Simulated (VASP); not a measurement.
# Ti2Co (Fm-3m) in VASP: single point with PBE

Aim: the single point of Ti2Co with PBE.

All numbers are computed with VASP 6.6.1; they aren't measurements. Logs are shortened: lines on timing, memory, paths and dates and some standing lists are left out, and cuts for length are marked.

**1. The cell of the first run**

The structure is cubic, space group Fm-3m (No. 225). Conventional cell: a = 5.791 Å, b = 5.791 Å, c = 5.791 Å, α = 90.00°, β = 90.00°, γ = 90.00°. Within 3.3 Å of Ti (site symmetry -43m) lie 4 Co at 2.51 Å and 6 Ti at 2.90 Å. Co (site symmetry m-3m) has 8 Ti at 2.51 Å within 3.3 Å.

**2. Single point, PBE**

Input file INCAR:

```
SYSTEM = Ti2Co
PREC = Accurate
ENCUT = 550
EDIFF = 1E-6
ISMEAR = 0
SIGMA = 0.1
LREAL = .False.
LASPH = .True.
NELM = 300
ALGO = All
ISIF = 2
LWAVE = .False.
LCHARG = .False.
GGA = PE
NBANDS = 24
GGA_COMPAT = .False.
ISEARCH = 1
KPAR = 4
```

Input file KPOINTS:

```
regular mesh
0
Gamma
  6 6 6
  0 0 0
```

Input file POSCAR:

```
Ti2Co
1.0
    0.0000000000      2.8956877642      2.8956877642
    2.8956877642      0.0000000000      2.8956877642
    2.8956877642      2.8956877642      0.0000000000
Ti Co
2 1
Direct
    0.2500000000      0.2500000000      0.2500000000
    0.7500000000      0.7500000000      0.7500000000
    0.0000000000      0.0000000000      0.0000000000
```

Potentials or basis: VASP PAW PBE potentials, release 64 (Ti_sv, Co).

Launch:

```bash
$ cat potpaw_PBE.64/Ti_sv/POTCAR potpaw_PBE.64/Co/POTCAR > POTCAR
$ mpirun -np 4 vasp_std > vasp.out
```

OUTCAR:

```text
SYSTEM = Ti2Co
   PREC = Accurate
   ENCUT = 550
   EDIFF = 1E-6
   ISMEAR = 0
   LREAL = .False.
   LASPH = .True.
   NELM = 300
   ISIF = 2
   GGA = PE

 ion  position               nearest neighbor table
   1  0.250  0.250  0.250-   3 2.51   3 2.51   3 2.51   3 2.51   2 2.90   2 2.90   2 2.90   2 2.90
                             2 2.90   2 2.90
   2  0.750  0.750  0.750-   3 2.51   3 2.51   3 2.51   3 2.51   1 2.90   1 2.90   1 2.90   1 2.90
                             1 2.90   1 2.90
   3  0.000  0.000  0.000-   2 2.51   2 2.51   2 2.51   1 2.51   2 2.51   1 2.51   1 2.51   1 2.51

  LATTYP: Found a face centered cubic cell.
 ALAT       =     5.7913755284

  Lattice vectors:

 A1 = (   0.0000000000,   2.8956877642,   2.8956877642)
 A2 = (   2.8956877642,   0.0000000000,   2.8956877642)
 A3 = (   2.8956877642,   2.8956877642,   0.0000000000)

Analysis of symmetry for initial positions (statically):
=====================================================================
 Subroutine PRICEL returns:
 Original cell was already a primitive cell.

 Routine SETGRP: Setting up the symmetry group for a
 face centered cubic supercell.

 Subroutine GETGRP returns: Found 48 space group operations
 (whereof 48 operations were pure point group operations)
 out of a pool of 48 trial point group operations.

The static configuration has the point symmetry O_h .

Analysis of symmetry for dynamics (positions and initial velocities):
=====================================================================
 Subroutine PRICEL returns:
 Original cell was already a primitive cell.

 Routine SETGRP: Setting up the symmetry group for a
 face centered cubic supercell.

 Subroutine GETGRP returns: Found 48 space group operations
 (whereof 48 operations were pure point group operations)
 out of a pool of 48 trial point group operations.

The dynamic configuration has the point symmetry O_h .

 Subroutine INISYM returns: Found 48 space group operations
 (whereof 48 operations are pure point group operations),
 and found     1 'primitive' translations

----------------------------------------------------------------------------------------

                                     Primitive cell

  volume of cell :      48.5607

  direct lattice vectors                    reciprocal lattice vectors
     0.000000000  2.895687764  2.895687764    -0.172670550  0.172670550  0.172670550
     2.895687764  0.000000000  2.895687764     0.172670550 -0.172670550  0.172670550
     2.895687764  2.895687764  0.000000000     0.172670550  0.172670550 -0.172670550

  length of vectors
     4.095120909  4.095120909  4.095120909     0.299074166  0.299074166  0.299074166

  position of ions in fractional coordinates (direct lattice)
     0.250000000  0.250000000  0.250000000
     0.750000000  0.750000000  0.750000000
     0.000000000  0.000000000  0.000000000

  ion indices of the primitive-cell ions
   primitive index   ion index
                 1           1
                 2           2
                 3           3

----------------------------------------------------------------------------------------

 KPOINTS: regular mesh

Automatic generation of k-mesh.
 Grid dimensions read from file:
 generate k-points for:    6    6    6

 Generating k-lattice:

  Cartesian coordinates                     Fractional coordinates (reciprocal lattice)
    -0.028778425  0.028778425  0.028778425     0.166666667  0.000000000  0.000000000
     0.028778425 -0.028778425  0.028778425     0.000000000  0.166666667  0.000000000
     0.028778425  0.028778425 -0.028778425     0.000000000  0.000000000  0.166666667

  Length of vectors
     0.049845694  0.049845694  0.049845694

  Shift w.r.t. Gamma in fractional coordinates (k-lattice)
     0.000000000  0.000000000  0.000000000

 Subroutine IBZKPT returns following result:
 ===========================================

 Found     16 irreducible k-points:

 Following reciprocal coordinates:
            Coordinates               Weight
  0.000000  0.000000  0.000000      1.000000
  0.166667  0.000000  0.000000      8.000000
  0.333333  0.000000  0.000000      8.000000
  0.500000  0.000000  0.000000      4.000000
  0.166667  0.166667  0.000000      6.000000
  0.333333  0.166667  0.000000     24.000000
[... 8 lines left out ...]
 -0.333333  0.333333  0.166667     24.000000
 -0.333333  0.500000  0.166667     12.000000
   k-points           NKPTS =     16   k-points in BZ     NKDIM =     16   number of bands    NBANDS=     24
   number of dos      NEDOS =    301   number of ions     NIONS =      3
   total plane-waves  NPLWV =  32768
   dimension x,y,z NGX =    32 NGY =   32 NGZ =   32
   dimension x,y,z NGXF=    64 NGYF=   64 NGZF=   64
   ions per type =               2   1
   NGX,Y,Z   is equivalent  to a cutoff of  12.99, 12.99, 12.99 a.u.
   NGXF,Y,Z  is equivalent  to a cutoff of  25.98, 25.98, 25.98 a.u.
 SYSTEM =  Ti2Co
   PREC   = accura    normal or accurate (medium, high low for compatibility)
   ISTART =      0    job   : 0-new  1-cont  2-samecut
   ICHARG =      2    charge: 1-file 2-atom 10-const
   ISPIN  =      1    spin polarized calculation?
   LNONCOLLINEAR =      F non collinear calculations
   LSORBIT =      F    spin-orbit coupling
   LASPH  =      T    aspherical Exc in radial PAW
   ENCUT  =  550.0 eV  40.42 Ry    6.36 a.u.   7.83  7.83  7.83*2*pi/ulx,y,z
   NELM   =    300;   NELMIN=  2; NELMDL= -5     # of ELM steps
   EDIFF  = 0.1E-05   stopping-criterion for ELM
   LREAL  =      F    real-space projection
   EDIFFG = 0.1E-04   stopping-criterion for IOM
   NSW    =      0    number of steps for IOM
   IBRION =     -1    ionic relax: 0-MD 1-quasi-New 2-CG
   NFREE  =      0    steps in history (QN), initial steepest desc. (CG)
   ISIF   =      2    stress and relaxation
   ISYM   =      2    0-nonsym 1-usesym 2-fastsym
   POTIM  = 0.5000    time-step for ionic-motion
   TEBEG  =    0.0;   TEEND  =   0.0 temperature during run
   PSTRESS=    0.0 pullay stress
   NELECT =      33.0000    total number of electrons
   NUPDOWN=      -1.0000    fix difference up-down
   EMIN   =  10.00;   EMAX   =-10.00  energy-range for DOS
   EFERMI =   0.00;   METHOD = LEGACY
   ISMEAR =     0;   SIGMA  =   0.10  broadening in eV -4-tet -1-fermi 0-gaus
   EFERMI_NEDOS =   21; number of points for ismear=-14 and -15
   IALGO  =     58    algorithm
   IMIX   =      4    mixing-type and parameters
     AMIX     =   0.40;   BMIX     =  1.00
     AMIX_MAG =   1.60;   BMIX_MAG =  1.00
  volume/ion in A,a.u.               =      16.19       109.23
  Fermi-wavevector in a.u.,A,eV,Ry     =   1.439299  2.719881 28.185586  2.071582
  Thomas-Fermi vector in A             =   2.558170
   LORBIT       =      0    0 simple, 1 ext, 2 COOP (PROOUT), +10 PAW based schemes
   GGA     = PE    functional components
   LHFCALC =     F    Hartree Fock is set to
   AEXX    =    0.0000 exact exchange contribution
   IVDW    =     0    specifies the selected vdW correction
   LEPSILON=     F    determine dielectric tensor
   LRPA    =     F    only Hartree local field effects (RPA)
 non-spin polarized calculation
 Gauss-broadening in eV      SIGMA  =   0.10
  energy-cutoff  :      550.00
  volume of cell :       48.56
 maximum number of plane-waves:      1435
   NGX = 15   NGY = 15   NGZ = 15

 number of electron      32.9999998 magnetization

 Free energy of the ion-electron system (eV)
  ---------------------------------------------------
  ext. energy  EPLUGINS =         0.00000000
  ---------------------------------------------------
  free energy    TOTEN  =       -22.86060688 eV

  energy without entropy =      -22.84349781  energy(sigma->0) =      -22.85205235

 E-fermi :   7.9540     XC(G=0): -11.4967

 val. band max:        7.9083790979   @ k =  -0.3333   0.5000   0.1667
 cond. band min:       7.9591521372   @ k =   0.5000   0.1667   0.0000
 fundamental gap:      0.0507730392
 Fermi energy:         7.9540218873

 k-point     1 :       0.0000    0.0000    0.0000
  band No.  band energies     occupation
      1     -48.9699      2.00000
      2     -48.8430      2.00000
      3     -25.3006      2.00000
      4     -25.3006      2.00000
      5     -25.3006      2.00000
      6     -25.0125      2.00000
[... 16 lines left out ...]
     23      11.6198      0.00000
     24      11.6198      0.00000

 k-point     2 :       0.1667    0.0000    0.0000
  band No.  band energies     occupation
      1     -48.9610      2.00000
      2     -48.8514      2.00000
      3     -25.2840      2.00000
      4     -25.2823      2.00000
      5     -25.2823      2.00000
      6     -25.0382      2.00000
[... 16 lines left out ...]
     23      11.2287      0.00000
     24      11.2287      0.00000

 k-point     3 :       0.3333    0.0000    0.0000
  band No.  band energies     occupation
      1     -48.9372      2.00000
      2     -48.8741      2.00000
      3     -25.2390      2.00000
      4     -25.2316      2.00000
      5     -25.2316      2.00000
      6     -25.1012      2.00000
[... 16 lines left out ...]
     23      10.5153      0.00000
     24      10.5153      0.00000

 k-point     4 :       0.5000    0.0000    0.0000
  band No.  band energies     occupation
      1     -48.9058      2.00000
      2     -48.9050      2.00000
      3     -25.1787      2.00000
      4     -25.1705      2.00000
      5     -25.1624      2.00000
      6     -25.1624      2.00000
[... 16 lines left out ...]
     23      10.1180      0.00000
     24      10.1184      0.00000

 k-point     5 :       0.1667    0.1667    0.0000
  band No.  band energies     occupation
      1     -48.9588      2.00000
      2     -48.8534      2.00000
      3     -25.3107      2.00000
      4     -25.3107      2.00000
      5     -25.2139      2.00000
      6     -25.1107      2.00000
[... 16 lines left out ...]
     23      11.0170      0.00000
     24      11.6007      0.00000

 k-point     6 :       0.3333    0.1667    0.0000
  band No.  band energies     occupation
      1     -48.9420      2.00000
      2     -48.8693      2.00000
      3     -25.3017      2.00000
      4     -25.2995      2.00000
      5     -25.2020      2.00000
      6     -25.1313      2.00000
[... 16 lines left out ...]
     23      10.7845      0.00000
     24      11.0732      0.00000
[... 163 lines left out ...]
 k-point    13 :       0.5000    0.5000    0.0000
  band No.  band energies     occupation
      1     -48.9254      2.00000
      2     -48.8843      2.00000
      3     -25.3981      2.00000
      4     -25.3407      2.00000
      5     -25.3407      2.00000
      6     -24.9824      2.00000
[... 16 lines left out ...]
     23      10.4750      0.00000
     24      10.4750      0.00000

 k-point    14 :       0.5000    0.3333    0.1667
  band No.  band energies     occupation
      1     -48.9261      2.00000
      2     -48.8843      2.00000
      3     -25.3441      2.00000
      4     -25.2909      2.00000
      5     -25.2429      2.00000
      6     -25.0827      2.00000
[... 16 lines left out ...]
     23      10.4801      0.00000
     24      10.8493      0.00000

 k-point    15 :      -0.3333    0.3333    0.1667
  band No.  band energies     occupation
      1     -48.9051      2.00000
      2     -48.9049      2.00000
      3     -25.3454      2.00000
      4     -25.3386      2.00000
      5     -25.1645      2.00000
      6     -25.1633      2.00000
[... 16 lines left out ...]
     23      10.4542      0.00000
     24      10.6715      0.00000

 k-point    16 :      -0.3333    0.5000    0.1667
  band No.  band energies     occupation
      1     -48.9151      2.00000
      2     -48.8946      2.00000
      3     -25.3843      2.00000
      4     -25.3547      2.00000
      5     -25.2526      2.00000
      6     -25.0735      2.00000
[... 16 lines left out ...]
     23      10.2168      0.00000
     24      10.5414      0.00000

------------------------ aborting loop because EDIFF is reached ----------------------------------------

  FORCE on cell =-STRESS in cart. coord.  units (eV):
  Direction    XX          YY          ZZ          XY          YZ          ZX
  --------------------------------------------------------------------------------------
  -------------------------------------------------------------------------------------
  Total       -0.0017656     -0.0017656     -0.0017656      0.0000000      0.0000000      0.0000000
  in kB       -0.0582539     -0.0582539     -0.0582539      0.0000000      0.0000000      0.0000000
  external PRESSURE =      -0.0582539 kB  Pullay stress =       0.0000000 kB

 VOLUME and BASIS-vectors are now :
 -----------------------------------------------------------------------------
  energy-cutoff  :      550.00
  volume of cell :       48.56
      direct lattice vectors                 reciprocal lattice vectors
     0.000000000  2.895687764  2.895687764    -0.172670550  0.172670550  0.172670550
     2.895687764  0.000000000  2.895687764     0.172670550 -0.172670550  0.172670550
     2.895687764  2.895687764  0.000000000     0.172670550  0.172670550 -0.172670550

 POSITION                                       TOTAL-FORCE (eV/Angst)
 -----------------------------------------------------------------------------------
      1.44784      1.44784      1.44784        -0.000000     -0.000000     -0.000000
      4.34353      4.34353      4.34353         0.000000      0.000000      0.000000
      0.00000      0.00000      0.00000         0.000000      0.000000     -0.000000
 -----------------------------------------------------------------------------------
    total drift:                               -0.000000     -0.000000      0.000000

  FREE ENERGIE OF THE ION-ELECTRON SYSTEM (eV)
  ---------------------------------------------------
  free  energy   TOTEN  =       -22.8606068850 eV

  energy  without entropy=      -22.8434990137  energy(sigma->0) =      -22.85205295
```

Wall time 13 s (4 MPI ranks of Intel Xeon 6975P-C (Granite Rapids), shared host); peak memory 0.18 GiB.

What came out:

- Free energy: -22.8606 eV
- Pressure: 0.0 GPa
- Band gap on the k mesh: zero (an odd number of electrons rules out a gap without spin polarisation)

Caveat: the run has no spin polarisation. Spin polarisation is off, so any magnetic state and its effect on volume and gap are missing.

The gap in the log of VASP goes by the Fermi energy; the results here count the filled bands.